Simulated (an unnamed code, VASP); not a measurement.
## One calculation of MgF, two programs

```
Mg F
1.0
     0.00000    2.36112    2.36112
     2.36112    0.00000    2.36112
     2.36112    2.36112    0.00000
Mg F
1 1
Direct
  0.00000 0.00000 0.00000
  0.50000 0.50000 0.50000
```

Alike in both runs: task single point; functional PBE; k mesh 12 × 12 × 12; no spin polarisation.

|  | VASP | unnamed code |
| --- | --- | --- |
| version | VASP 6.6.1 | unnamed code |
| potentials or method | VASP PAW PBE potentials, release 64 (Mg, F), cutoff 600 eV | PAW plane waves |
| occupations | fermi-dirac, width 0.1 eV | fermi-dirac |
| valence electrons in the cell | 9 | 17 |

|  | VASP | unnamed code | unnamed code less VASP |
| --- | --- | --- | --- |
| pressure (GPa) | 7.9 | 8.6 | +0.63 |

VASP's potentials hold 9 valence electrons a cell and the unnamed code's 17, so a difference there can come from the potentials and not from the codes.
